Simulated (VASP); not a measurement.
# CoO (R-3m) in VASP: further runs, part 2 of 2

VASP 6.6.1. The steps go on from the part before.

### Step 5. Single point, PBE+U

This run uses another cell than the first one, of 9.20 Å³/atom.

Contents of INCAR:

```
PREC = Accurate ; ENCUT = 520
EDIFF = 1E-6 ; ISMEAR = 0
SIGMA = 0.02 ; LREAL = False
LASPH = True ; NELM = 150
ALGO = Normal ; ISIF = 2
LWAVE = False ; LCHARG = False
LMAXMIX = 4 ; LDAU = True
LDAUTYPE = 2 ; LDAUL = 2 -1
LDAUU = 3.32 0 ; LDAUJ = 0 0
LDAUPRINT = 1 ; GGA = PE
NBANDS = 14
```

Contents of KPOINTS:

```
Automatic mesh
0
Gamma
  12 12 12
```

Contents of POSCAR:

```
CoO
1.0
    1.4851228673      0.8574360872      2.4069508786
   -1.4851228673      0.8574360872      2.4069508786
    0.0000000000     -1.7148721744      2.4069508786
Co O
1 1
Direct
    0.0000000000      0.0000000000      0.0000000000
    0.5000000000      0.5000000000      0.5000000000
```

Potentials or basis: VASP PAW PBE potentials, release 64 (Co, O).

Run with:

```bash
> cat potpaw_PBE.64/Co/POTCAR potpaw_PBE.64/O/POTCAR > POTCAR
> mpirun -np 1 vasp_std > vasp.out
```

OUTCAR:

```text
PREC = Accurate
   ENCUT = 520
   EDIFF = 1E-6
   ISMEAR = 0
   LREAL = False
   LASPH = True
   NELM = 150
   ISIF = 2
   GGA = PE

 ion  position               nearest neighbor table
   1  0.000  0.000  0.000-   2 2.10   2 2.10   2 2.10   2 2.10   2 2.10   2 2.10
   2  0.500  0.500  0.500-   1 2.10   1 2.10   1 2.10   1 2.10   1 2.10   1 2.10

  LATTYP: Found a trigonal (rhomboedric) cell.
 ALAT       =     2.9553678462
 COS(alpha) =     0.4949531367

  Lattice vectors:

 A1 = (   1.4851228673,   0.8574360872,   2.4069508786)
 A2 = (  -1.4851228673,   0.8574360872,   2.4069508786)
 A3 = (   0.0000000000,  -1.7148721744,   2.4069508786)

Analysis of symmetry for initial positions (statically):
=====================================================================
 Subroutine PRICEL returns:
 Original cell was already a primitive cell.

 Routine SETGRP: Setting up the symmetry group for a
 trigonal (rhombohedral) supercell.

 Subroutine GETGRP returns: Found 12 space group operations
 (whereof 12 operations were pure point group operations)
 out of a pool of 12 trial point group operations.

The static configuration has the point symmetry D_3d.

[... 205 lines left out ...]
 k-point     1 :       0.0000    0.0000    0.0000
  band No.  band energies     occupation
      1     -12.2434      2.00000
      2       5.0002      2.00000
      3       5.0002      2.00000
      4       5.0501      2.00000
      5       5.4835      2.00000
      6       5.4835      2.00000
      7       5.5200      2.00000
      8       7.6140      2.00000
      9       7.6140      2.00000
     10      10.0756      0.00000
     11      25.7124      0.00000
     12      26.4981      0.00000
     13      26.4981      0.00000
     14      26.7046      0.00000
[... 377 lines left out ...]
      1     -10.8998      2.00000
      2       0.3953      2.00000
      3       2.5259      2.00000
      4       2.9542      2.00000
      5       6.4369      2.00000
      6       6.4456      2.00000
      7       6.8476      2.00000
      8       9.4229      0.00000
      9      10.1389      0.00000
     10      15.4262      0.00000
     11      18.2518      0.00000
     12      20.7806      0.00000
     13      23.4429      0.00000
     14      30.3077      0.00000

 [... further k-points ...]
[... 5 lines left out ...]
  --------------------------------------------------------------------------------------
  -------------------------------------------------------------------------------------
  Total       -1.5426068     -1.5426068     -1.4029515     -0.0000000     -0.0000000      0.0000000
  in kB     -134.3950313   -134.3950312   -122.2279776     -0.0000000     -0.0000000      0.0000000
  external PRESSURE =    -130.3393467 kB  Pullay stress =       0.0000000 kB

 VOLUME and BASIS-vectors are now :
 -----------------------------------------------------------------------------
  energy-cutoff  :      520.00
  volume of cell :       18.39
      direct lattice vectors                 reciprocal lattice vectors
     1.485122867  0.857436087  2.406950879     0.336672481  0.194377947  0.138487801
    -1.485122867  0.857436087  2.406950879    -0.336672481  0.194377947  0.138487801
     0.000000000 -1.714872174  2.406950879     0.000000000 -0.388755895  0.138487801

 POSITION                                       TOTAL-FORCE (eV/Angst)
 -----------------------------------------------------------------------------------
      0.00000      0.00000      0.00000        -0.000000      0.000000      0.000000
      0.00000      0.00000      3.61043         0.000000     -0.000000      0.000000
 -----------------------------------------------------------------------------------
    total drift:                               -0.000000      0.000000     -0.000000

  FREE ENERGIE OF THE ION-ELECTRON SYSTEM (eV)
  ---------------------------------------------------
  free  energy   TOTEN  =       -10.5550704833 eV

  energy  without entropy=      -10.5545550298  energy(sigma->0) =      -10.55481276
```

OSZICAR:

```text
N       E                     dE             d eps       ncg     rms          rms(c)
DAV:   1     0.797933701825E+02    0.79793E+02   -0.70006E+03  5484   0.124E+03
DAV:   2    -0.663422251227E+01   -0.86428E+02   -0.76467E+02  5976   0.254E+02
DAV:   3    -0.111296025248E+02   -0.44954E+01   -0.43626E+01  5802   0.655E+01
DAV:   4    -0.111810932041E+02   -0.51491E-01   -0.51448E-01  6174   0.678E+00
DAV:   5    -0.111824963796E+02   -0.14032E-02   -0.14031E-02  6082   0.115E+00    0.127E+01
DAV:   6    -0.112729690228E+02   -0.90473E-01   -0.11766E+01  5360   0.602E+01    0.121E+01
DAV:   7    -0.103038005556E+02    0.96917E+00   -0.62570E+00  5334   0.508E+01    0.502E+00
DAV:   8    -0.105154028716E+02   -0.21160E+00   -0.31155E-01  5510   0.117E+01    0.142E+00
DAV:   9    -0.105548332437E+02   -0.39430E-01   -0.58878E-02  6864   0.285E+00    0.303E-01
DAV:  10    -0.105551487093E+02   -0.31547E-03   -0.70391E-03  6646   0.163E+00    0.158E-01
DAV:  11    -0.105551169381E+02    0.31771E-04   -0.60877E-04  6492   0.556E-01    0.590E-02
DAV:  12    -0.105550685789E+02    0.48359E-04   -0.19358E-04  7598   0.246E-01    0.392E-03
DAV:  13    -0.105550705777E+02   -0.19988E-05   -0.19064E-05  5832   0.442E-02    0.382E-03
DAV:  14    -0.105550704833E+02    0.94345E-07   -0.15872E-07  2952   0.452E-03
   1 F= -.10555070E+02 E0= -.10554813E+02  d E =-.515454E-03
```

It took 95 s on 1 thread of Intel Xeon 8259CL, shared host; peak memory 0.18 GiB.

Results:

```
Free energy            : -10.5551 eV
Pressure               : -13.0 GPa
Band gap on the k mesh : zero (an odd number of electrons rules out a gap without spin polarisation)
```

Stress tensor (GPa, compression positive):
```
-13.44   0.00   0.00
  0.00 -13.44   0.00
  0.00   0.00 -12.22
```

Eigenvalues of the final occupation matrices:
```csv
site,spin,trace,eigenvalues
site 1 d,1,3.70,0.41 0.41 0.96 0.96 0.96
site 1 d,2,3.70,0.41 0.41 0.96 0.96 0.96
```

Caveat: the cell stands under tension; an odd number of electrons without spin polarisation forces a metal; a magnetic or distorted state may lie lower; the run has no spin polarisation; U without spin polarisation on a metal has little footing.

### Step 6. Single point, PBE+U

This run uses another cell than the first one, of 9.58 Å³/atom.

Contents of INCAR:

```
SYSTEM = CoO
PREC = Accurate
ENCUT = 520
EDIFF = 1E-6
ISMEAR = 0
SIGMA = 0.02
LREAL = .False.
LASPH = .True.
NELM = 150
ALGO = Normal
ISIF = 2
LWAVE = .False.
LCHARG = .False.
LMAXMIX = 4
LDAU = .True.
LDAUTYPE = 2
LDAUL = 2 -1
LDAUU = 3.32 0
LDAUJ = 0 0
LDAUPRINT = 1
GGA = PE
NBANDS = 14
```

Contents of KPOINTS:

```
Automatic mesh
0
Gamma
  12 12 12
  0 0 0
```

Contents of POSCAR:

```
CoO
1.0
    1.5054695445      0.8691832468      2.4399269062
   -1.5054695445      0.8691832468      2.4399269062
    0.0000000000     -1.7383664936      2.4399269062
Co O
1 1
Direct
    0.0000000000      0.0000000000      0.0000000000
    0.5000000000      0.5000000000      0.5000000000
```

Potentials or basis: VASP PAW PBE potentials, release 64 (Co, O).

Run with:

```bash
> cat potpaw_PBE.64/Co/POTCAR potpaw_PBE.64/O/POTCAR > POTCAR
> mpirun -np 1 vasp_std > vasp.out
```

Run time: 93 s. Hardware: 1 thread of Intel Xeon 8259CL, shared host; peak memory 0.18 GiB.

Results (log left out):

```yaml
Free_energy: -10.4791 eV
Pressure: -18.8 GPa
Band_gap_on_the_k_mesh: zero (an odd number of electrons rules out a gap without spin polarisation)
```

Stress tensor (GPa, compression positive):
```
-19.24   0.00   0.00
  0.00 -19.24   0.00
  0.00   0.00 -18.04
```

Levels at points of the mesh, in eV from the Fermi level:
| k point | band 4 | band 5 | band 6 | band 7 | band 8 | band 9 | band 10 | band 11 |
| --- | --- | --- | --- | --- | --- | --- | --- | --- |
| (0.00, 0.00, 0.00) | -3.39 | -3.03 | -3.03 | -3.00 | -0.92 | -0.92 | 1.25 | 16.97 |
| (0.50, 0.00, 0.00) | -5.47 | -2.09 | -2.06 | -1.69 | 1.61 | 1.62 | 5.27 | 9.50 |
| (0.50, 0.50, 0.00) | -4.56 | -3.96 | -1.92 | -1.92 | -0.49 | -0.04 | 6.44 | 9.88 |
| (0.50, 0.50, 0.50) | -5.53 | -2.06 | -2.06 | -1.66 | 1.63 | 1.63 | 5.21 | 9.61 |

Eigenvalues of the final occupation matrices:
| site | spin | trace | eigenvalues |
| --- | --- | --- | --- |
| site 1 d | 1 | 3.69 | 0.40 0.40 0.96 0.96 0.96 |
| site 1 d | 2 | 3.69 | 0.40 0.40 0.96 0.96 0.96 |

Caveat: the cell stands under tension; an odd number of electrons without spin polarisation forces a metal; a magnetic or distorted state may lie lower; the run has no spin polarisation; U without spin polarisation on a metal has little footing.

### Step 7. The runs side by side

```tsv
cell	gap on the mesh (eV)	pressure (GPa)
a = 2.781 Å, angles 60.3°, 2 atoms	none	31.5
a = 2.849 Å, angles 60.3°, 2 atoms	none	9.4
a = 2.914 Å, angles 60.3°, 2 atoms	none	-5.6
a = 2.955 Å, angles 60.3°, 2 atoms	none	-13.0
a = 2.996 Å, angles 60.3°, 2 atoms	none	-18.8
```

Alike in all rows: task single point; level PBE+U; potentials or basis VASP PAW PBE potentials, release 64 (Co, O); no spin polarisation; Co d U = 3.32 eV; k mesh 12 × 12 × 12; cutoff (eV) 520; smearing gaussian 0.02 eV.

Caveats: an odd number of electrons without spin polarisation forces a metal; a magnetic or distorted state may lie lower; the run has no spin polarisation; U without spin polarisation on a metal has little footing; the cell stands under tension (at least some runs); the cell stands under pressure (at least some runs).

Total energies depend on the potentials used, so only differences within one code and one set of settings carry meaning.
